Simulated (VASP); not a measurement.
Wanted: the native input for a VASP 6.6.1 run.

* Task: relaxation of cell and atoms
* Functional: PBEsol
* Potentials or basis: VASP PAW PBE potentials, release 64 (Pb_d, Cs_sv, Cl)
* Cutoff: 600 eV
* k mesh: 5 × 5 × 5
* Occupations: fermi-dirac, width 0.05 eV
* Spin: no spin polarisation
* Target pressure: 20 GPa
* Dipole correction: no
* Further INCAR settings: ALGO = Normal; EDIFF = 1e-06; IBRION = 2; EDIFFG = -0.01; NSW = 60; ISIF = 3

The structure of CsPbCl3 lies in POSCAR:

```
CsPbCl3
1.0
    5.6050000000      0.0000000000      0.0000000000
    0.0000000000      5.6050000000      0.0000000000
    0.0000000000      0.0000000000      5.6050000000
Pb Cs Cl
1 1 3
Direct
    0.5000000000      0.5000000000      0.5000000000
    0.0000000000      0.0000000000      0.0000000000
    0.5000000000      0.0000000000      0.5000000000
    0.0000000000      0.5000000000      0.5000000000
    0.5000000000      0.5000000000      0.0000000000
```

These files were run (other wordings do the same):

INCAR

```
SYSTEM = CsPbCl3
  PREC = Accurate
  ENCUT = 600
  EDIFF = 1E-6
  ISMEAR = -1
  SIGMA = 0.05
  LREAL = .False.
  LASPH = .True.
  NELM = 100
  ALGO = Normal
  ISIF = 3
  LWAVE = .False.
  LCHARG = .False.
  GGA = PS
  IBRION = 2
  NSW = 60
  EDIFFG = -0.01
  PSTRESS = 200.0
```

KPOINTS

```
Automatic mesh
0
Gamma
  5 5 5
  0 0 0
```

Potentials or basis: VASP PAW PBE potentials, release 64 (Pb_d, Cs_sv, Cl).

Launch:

```sh
$ cat potpaw_PBE.64/Pb_d/POTCAR potpaw_PBE.64/Cs_sv/POTCAR potpaw_PBE.64/Cl/POTCAR > POTCAR
$ mpirun -np 1 vasp_std > vasp.out
```

It gave:

```yaml
Relaxed_volume: 24.85 Å³/atom
Relaxed_cell: a = 4.990 Å, b = 4.990 Å, c = 4.990 Å, α = 90.00°, β = 90.00°, γ = 90.00°
Space_group_after_relaxing_to_0.1_Å: Pm-3m (No. 221)
Energy_change_on_relaxing_the_run_minimises_the_enthalpy: +476.0 meV/atom
Ionic_steps: 5
Pressure_after_relaxing: 20.0 GPa
Band_gap_on_the_k_mesh: 1.82 eV
```

Caveat: the cell is relaxed towards a set pressure, so the run minimises the enthalpy, not the energy; the volume moved by over 15 % at a fixed basis, so the end points are rough; the PAW data sets were made with another functional, which shifts forces and pressure a little; spin-orbit coupling is left out, which moves the levels of the heavy elements; an odd mesh through Γ misses points on the zone boundary, where band edges can lie.

Run time: 5.9 min on 1 thread of AMD EPYC 7R43 64-Core Processor (Zen 3) (shared host), peak memory 0.35 GiB.
